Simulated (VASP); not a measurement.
Here is a VASP 6.6.1 calculation.

The input INCAR:

```
PREC = Accurate
ENCUT = 450
EDIFF = 1E-7
ISMEAR = 0
SIGMA = 0.1
LREAL = F
LASPH = T
NELM = 120
ALGO = Normal
ISIF = 2
LWAVE = F
LCHARG = F
LDIPOL = T
IDIPOL = 3
DIPOL = 0.5 0.5 0.484
GGA = PS
IBRION = 2
NSW = 45
EDIFFG = -0.02
GGA_COMPAT = F
NELMIN = 4
NELMDL = -8
KPAR = 4
```

The input KPOINTS:

```
regular mesh
0
Gamma
  9 9 1
```

The input POSCAR:

```
Mo3P3H
1.0
    3.1741350969      0.0000000000      0.0000000000
    0.0000000000      3.2062346803      0.0000000000
    0.0000000000      0.0000000000     25.4789215952
Mo P H
3 3 1
Selective dynamics
Direct
    0.0000000000      0.5000000000      0.3336090960  F F F
    0.0000000000      0.0000000000      0.4425886174  F F F
    0.0000000000      0.5000000000      0.5501261364  F F F
    0.5000000000      0.0000000000      0.3699356032  F F F
    0.5000000000      0.5000000000      0.4792943049  F F F
    0.5000000000      0.0000000000      0.5907329554  F F F
    0.7500000000      0.2500000000      0.6221314585  F F T
```

Potentials or basis: VASP PAW PBE potentials, release 64 (Mo_sv, P, H).

Command:

```bash
$ cat potpaw_PBE.64/Mo_sv/POTCAR potpaw_PBE.64/P/POTCAR potpaw_PBE.64/H/POTCAR > POTCAR
$ mpirun -np 4 vasp_std > vasp.out
```

(1) Predict the energy gained by relaxing.

(2) Estimate the band gap on the k mesh.

Answers

(1) 15.4 meV/atom.

(2) zero (bands 29 and 30 overlap by 0.98 eV).

The PBEsol relaxation behind this (7 atoms in its input) took 4.6 min (wall time) on 4 MPI ranks of AMD EPYC 9R45 (Zen 5). The host was shared with other jobs.
